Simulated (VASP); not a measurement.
# WS2 in VASP: single point with LDA

Aim: the single point of WS2 with LDA.

Program: VASP 6.6.1. These are calculated values, not measurements. Logs are shortened: lines on timing, memory, paths and dates and some standing lists are left out, and cuts for length are marked.

**1. The cell of the first run**

The cell holds a slab with vacuum, 9 atoms: a = 5.414 Å, b = 5.414 Å, c = 24.272 Å, α = 90.00°, β = 90.00°, γ = 120.00°.

**2. Single point, LDA**

Contents of INCAR:

```
SYSTEM = WS2
  ALGO = Normal
  DIPOL = 0.5 0.5 0.626
  EDIFF = 1E-6
  ENCUT = 400
  GGA = CA
  GGA_COMPAT = .FALSE.
  IDIPOL = 3
  ISIF = 2
  ISMEAR = 0
  LASPH = .TRUE.
  LCHARG = .FALSE.
  LDIPOL = .TRUE.
  LREAL = .FALSE.
  LWAVE = .FALSE.
  NBANDS = 49
  NELM = 120
  NELMDL = -8
  PREC = Accurate
  SIGMA = 0.04
```

Contents of KPOINTS:

```
k-points
0
G
  9 9 1
  0 0 0
```

Contents of POSCAR:

```
WS2
1.0
    0.0000000285      5.4140557329      0.0000000000
   -4.6887098164     -2.7070278418      0.0000000000
    0.0000000000      0.0000000000     24.2724354522
S W
6 3
Direct
    0.8333333333      0.1666666667      0.5602944771
    0.5000000000      0.5000000000      0.5600442073
    0.1666666667      0.8333333333      0.5635667225
    0.8333333333      0.1666666667      0.6911063316
    0.5000000000      0.5000000000      0.6909415866
    0.1666666667      0.8333333333      0.6908479410
    0.1662790313      0.4985479238      0.6268278371
    0.8322688925      0.8337209687      0.6268278371
    0.5014520762      0.1677311075      0.6268278371
```

Potentials or basis: VASP PAW LDA potentials, release 64 (S, W_sv).

Run with:

```
$ cat potpaw_LDA.64/S/POTCAR potpaw_LDA.64/W_sv/POTCAR > POTCAR
$ mpirun -np 1 vasp_std > vasp.out
```

OUTCAR:

```text
SYSTEM = WS2
   EDIFF = 1E-6
   ENCUT = 400
   GGA = CA
   ISIF = 2
   ISMEAR = 0
   LASPH = .TRUE.
   LREAL = .FALSE.
   NELM = 120
   NELMDL = -8
   PREC = Accurate

 ion  position               nearest neighbor table
   1  0.833  0.167  0.560-   9 2.42   7 2.42   8 2.42
   2  0.500  0.500  0.560-   8 2.42   9 2.42   7 2.42
   3  0.167  0.833  0.564-   7 2.37   9 2.37   8 2.37
   4  0.833  0.167  0.691-   9 2.38   7 2.38   8 2.38
   5  0.500  0.500  0.691-   8 2.38   9 2.38   7 2.38
   6  0.167  0.833  0.691-   7 2.39   9 2.39   8 2.39
   7  0.166  0.499  0.627-   3 2.37   5 2.38   4 2.38   6 2.39   1 2.42   2 2.42   8 3.12   9 3.12
                             8 3.12   9 3.12   9 3.14   8 3.14
   8  0.832  0.834  0.627-   3 2.37   5 2.38   4 2.38   6 2.39   1 2.42   2 2.42   7 3.12   9 3.12
                             9 3.12   7 3.12   9 3.14   7 3.14
   9  0.501  0.168  0.627-   3 2.37   5 2.38   4 2.38   6 2.39   1 2.42   2 2.42   7 3.12   8 3.12
                             8 3.12   7 3.12   7 3.14   8 3.14

  LATTYP: Found a hexagonal cell.
 ALAT       =     5.4140557329
 C/A-ratio  =     4.4832260046

  Lattice vectors:

 A1 = (   0.0000000285,   5.4140557329,   0.0000000000)
 A2 = (  -4.6887098164,  -2.7070278418,   0.0000000000)
 A3 = (   0.0000000000,   0.0000000000,  24.2724354522)

Analysis of symmetry for initial positions (statically):
=====================================================================
 Subroutine PRICEL returns:
 Original cell was already a primitive cell.

 Routine SETGRP: Setting up the symmetry group for a
 hexagonal supercell.

 Subroutine GETGRP returns: Found  3 space group operations
 (whereof  1 operations were pure point group operations)
 out of a pool of 24 trial point group operations.

The static configuration has the point symmetry C_1 .
 The point group associated with its full space group is C_3 .

Analysis of symmetry for dynamics (positions and initial velocities):
=====================================================================
 Subroutine PRICEL returns:
 Original cell was already a primitive cell.

 Routine SETGRP: Setting up the symmetry group for a
 hexagonal supercell.

 Subroutine GETGRP returns: Found  3 space group operations
 (whereof  1 operations were pure point group operations)
 out of a pool of 24 trial point group operations.

The dynamic configuration has the point symmetry C_1 .
 The point group associated with its full space group is C_3 .

 Subroutine INISYM returns: Found  3 space group operations
 (whereof  1 operations are pure point group operations),
 and found     1 'primitive' translations

----------------------------------------------------------------------------------------

                                     Primitive cell

  volume of cell :     616.1542

  direct lattice vectors                    reciprocal lattice vectors
     0.000000029  5.414055733  0.000000000    -0.106639143  0.184704416  0.000000000
    -4.688709816 -2.707027842  0.000000000    -0.213278288  0.000000001  0.000000000
     0.000000000  0.000000000 24.272435452     0.000000000  0.000000000  0.041198997

  length of vectors
     5.414055733  5.414055733 24.272435452     0.213278288  0.213278288  0.041198997

  position of ions in fractional coordinates (direct lattice)
     0.833333333  0.166666667  0.560294477
     0.500000000  0.500000000  0.560044207
     0.166666667  0.833333333  0.563566722
     0.833333333  0.166666667  0.691106332
     0.500000000  0.500000000  0.690941587
     0.166666667  0.833333333  0.690847941
     0.166279031  0.498547924  0.626827837
     0.832268892  0.833720969  0.626827837
     0.501452076  0.167731108  0.626827837

  ion indices of the primitive-cell ions
   primitive index   ion index
                 1           1
                 2           2
                 3           3
                 4           4
                 5           5
                 6           6
                 7           7
                 8           8
                 9           9

----------------------------------------------------------------------------------------

 KPOINTS: k-points

Automatic generation of k-mesh.
 Grid dimensions read from file:
 generate k-points for:    9    9    1

 Generating k-lattice:

  Cartesian coordinates                     Fractional coordinates (reciprocal lattice)
    -0.011848794  0.020522713  0.000000000     0.111111111 -0.000000000  0.000000000
    -0.023697588  0.000000000  0.000000000    -0.000000000  0.111111111  0.000000000
     0.000000000  0.000000000  0.041198997     0.000000000  0.000000000  1.000000000

  Length of vectors
     0.023697588  0.023697588  0.041198997

  Shift w.r.t. Gamma in fractional coordinates (k-lattice)
     0.000000000  0.000000000  0.000000000

 Subroutine IBZKPT returns following result:
 ===========================================

 Found     15 irreducible k-points:

 Following reciprocal coordinates:
            Coordinates               Weight
  0.000000  0.000000  0.000000      1.000000
  0.111111  0.000000  0.000000      6.000000
  0.222222  0.000000  0.000000      6.000000
  0.333333  0.000000  0.000000      6.000000
  0.444444  0.000000  0.000000      6.000000
  0.111111  0.111111  0.000000      6.000000
  0.222222  0.111111  0.000000      6.000000
 -0.222222  0.333333  0.000000      6.000000
  0.333333  0.111111  0.000000      6.000000
 -0.333333  0.444444  0.000000      6.000000
  0.444444  0.111111  0.000000      6.000000
  0.222222  0.222222  0.000000      6.000000
  0.333333  0.222222  0.000000      6.000000
 -0.333333 -0.444444  0.000000      6.000000
  0.333333  0.333333  0.000000      2.000000
   k-points           NKPTS =     15   k-points in BZ     NKDIM =     15   number of bands    NBANDS=     49
   number of dos      NEDOS =    301   number of ions     NIONS =      9
   total plane-waves  NPLWV = 207360
   dimension x,y,z NGX =    36 NGY =   36 NGZ =  160
   dimension x,y,z NGXF=    72 NGYF=   72 NGZF=  320
   ions per type =               6   3
   NGX,Y,Z   is equivalent  to a cutoff of  11.05, 11.05, 10.96 a.u.
   NGXF,Y,Z  is equivalent  to a cutoff of  22.11, 22.11, 21.92 a.u.
 SYSTEM =  WS2
   PREC   = accura    normal or accurate (medium, high low for compatibility)
   ISTART =      0    job   : 0-new  1-cont  2-samecut
   ICHARG =      2    charge: 1-file 2-atom 10-const
   ISPIN  =      1    spin polarized calculation?
   LNONCOLLINEAR =      F non collinear calculations
   LSORBIT =      F    spin-orbit coupling
   LASPH  =      T    aspherical Exc in radial PAW
   ENCUT  =  400.0 eV  29.40 Ry    5.42 a.u.   8.83  8.83 39.58*2*pi/ulx,y,z
   NELM   =    120;   NELMIN=  2; NELMDL= -8     # of ELM steps
   EDIFF  = 0.1E-05   stopping-criterion for ELM
   LREAL  =      F    real-space projection
   EDIFFG = 0.1E-04   stopping-criterion for IOM
   NSW    =      0    number of steps for IOM
   IBRION =     -1    ionic relax: 0-MD 1-quasi-New 2-CG
   NFREE  =      0    steps in history (QN), initial steepest desc. (CG)
   ISIF   =      2    stress and relaxation
   ISYM   =      2    0-nonsym 1-usesym 2-fastsym
   POTIM  = 0.5000    time-step for ionic-motion
   TEBEG  =    0.0;   TEEND  =   0.0 temperature during run
   PSTRESS=    0.0 pullay stress
   NELECT =      78.0000    total number of electrons
   NUPDOWN=      -1.0000    fix difference up-down
   EMIN   =  10.00;   EMAX   =-10.00  energy-range for DOS
   EFERMI =   0.00;   METHOD = LEGACY
   ISMEAR =     0;   SIGMA  =   0.04  broadening in eV -4-tet -1-fermi 0-gaus
   EFERMI_NEDOS =   21; number of points for ismear=-14 and -15
   IALGO  =     38    algorithm
   IMIX   =      4    mixing-type and parameters
     AMIX     =   0.40;   BMIX     =  1.00
     AMIX_MAG =   1.60;   BMIX_MAG =  1.00
  volume/ion in A,a.u.               =      68.46       462.00
  Fermi-wavevector in a.u.,A,eV,Ry     =   0.822009  1.553372  9.193439  0.675699
  Thomas-Fermi vector in A             =   1.933268
   LORBIT       =      0    0 simple, 1 ext, 2 COOP (PROOUT), +10 PAW based schemes
   GGA     = CA    functional components
   LHFCALC =     F    Hartree Fock is set to
   AEXX    =    0.0000 exact exchange contribution
   IVDW    =     0    specifies the selected vdW correction
   LEPSILON=     F    determine dielectric tensor
   LRPA    =     F    only Hartree local field effects (RPA)
 non-spin polarized calculation
 Gauss-broadening in eV      SIGMA  =   0.04
  energy-cutoff  :      400.00
  volume of cell :      616.15
 maximum number of plane-waves:     11217
   NGX = 17   NGY = 17   NGZ = 79

 dipolmoment           0.000000      0.000000     -0.002052 electrons x Angstroem

 number of electron      78.0000037 magnetization

 dipolmoment           0.000000      0.000000      0.002601 electrons x Angstroem

 Free energy of the ion-electron system (eV)
  ---------------------------------------------------
  ext. energy  EPLUGINS =         0.00000000
  ---------------------------------------------------
  free energy    TOTEN  =       -78.40415360 eV

  energy without entropy =      -78.40415360  energy(sigma->0) =      -78.40415360

 E-fermi :  -2.3257     XC(G=0):  -3.3124

 val. band max:       -2.6564285829   @ k =   0.0000   0.0000   0.0000
 cond. band min:      -0.6571317927   @ k =   0.4444   0.0000   0.0000
 fundamental gap:      1.9992967902
 Fermi energy:        -2.3257040471

 k-point     1 :       0.0000    0.0000    0.0000
  band No.  band energies     occupation
      1     -76.1200      2.00000
      2     -76.0946      2.00000
      3     -76.0946      2.00000
      4     -40.7620      2.00000
      5     -40.7533      2.00000
      6     -40.7184      2.00000
[... 41 lines left out ...]
     48       1.4214      0.00000
     49       1.6249      0.00000
[... 726 lines left out ...]
     48       1.0885      0.00000
     49       2.0036      0.00000

------------------------ aborting loop because EDIFF is reached ----------------------------------------

 vacuum level on the upper side and lower side of the slab       (xc-potential included)         0.000        -0.018

  FORCE on cell =-STRESS in cart. coord.  units (eV):
  Direction    XX          YY          ZZ          XY          YZ          ZX
  --------------------------------------------------------------------------------------
  -------------------------------------------------------------------------------------
  Total       -0.4978451     -0.4978451     -2.1286685     -0.0000000      0.0000000      0.0000000
  in kB       -1.2945397     -1.2945397     -5.5351472     -0.0000001      0.0000000      0.0000000
  external PRESSURE =      -2.7080756 kB  Pullay stress =       0.0000000 kB

 VOLUME and BASIS-vectors are now :
 -----------------------------------------------------------------------------
  energy-cutoff  :      400.00
  volume of cell :      616.15
      direct lattice vectors                 reciprocal lattice vectors
     0.000000029  5.414055733  0.000000000    -0.106639143  0.184704416  0.000000000
    -4.688709816 -2.707027842  0.000000000    -0.213278288  0.000000001  0.000000000
     0.000000000  0.000000000 24.272435452     0.000000000  0.000000000  0.041198997

 POSITION                                       TOTAL-FORCE (eV/Angst)
 -----------------------------------------------------------------------------------
     -0.78145      4.06054     13.59971         0.000000     -0.000000      0.796324
     -2.34435      1.35351     13.59364         0.000000      0.000000      0.904816
     -3.90726     -1.35351     13.67914         0.000000      0.000000     -0.257774
     -0.78145      4.06054     16.77483         0.000000      0.000000      0.038386
     -2.34435      1.35351     16.77084         0.000000     -0.000000      0.053195
     -3.90726     -1.35351     16.76856         0.000000     -0.000000      0.107497
     -2.33755     -0.44934     15.21464         0.117570      0.121172     -0.547481
     -3.90908      2.24904     15.21464         0.046153     -0.162404     -0.547481
     -0.78644      2.26084     15.21464        -0.163723      0.041232     -0.547481
 -----------------------------------------------------------------------------------
    total drift:                                0.000003     -0.000002     -0.002814

  FREE ENERGIE OF THE ION-ELECTRON SYSTEM (eV)
  ---------------------------------------------------
  free  energy   TOTEN  =       -78.4041535963 eV

  energy  without entropy=      -78.4041535963  energy(sigma->0) =      -78.40415360

 vacuum level on the upper side and lower side of the slab         3.259         3.240
```

Run time: 7.6 min. Hardware: 1 thread of AMD EPYC 7R13 (Zen 3), shared host; peak memory 0.46 GiB.

What came out:

| Quantity | Value |
| --- | --- |
| Free energy | -78.4042 eV |
| Largest force | 0.905 eV/Å |
| Band gap on the k mesh | 2.00 eV |

Forces in eV/Å, atoms in the order of the input:
```
S    0.000  0.000  0.796
S    0.000  0.000  0.905
S    0.000  0.000 -0.258
S    0.000  0.000  0.038
S    0.000  0.000  0.053
S    0.000  0.000  0.107
W    0.118  0.121 -0.547
W    0.046 -0.162 -0.547
W   -0.164  0.041 -0.547
```

Levels at points of the mesh, in eV from the valence-band top:
```tsv
k point	band 36	band 37	band 38	band 39	band 40	band 41	band 42	band 43
(0.00, 0.00, 0.00)	-1.50	-0.21	0.00	0.00	2.03	2.03	3.01	3.01
```

Caveat: spin-orbit coupling is left out, which moves the levels of the heavy elements.
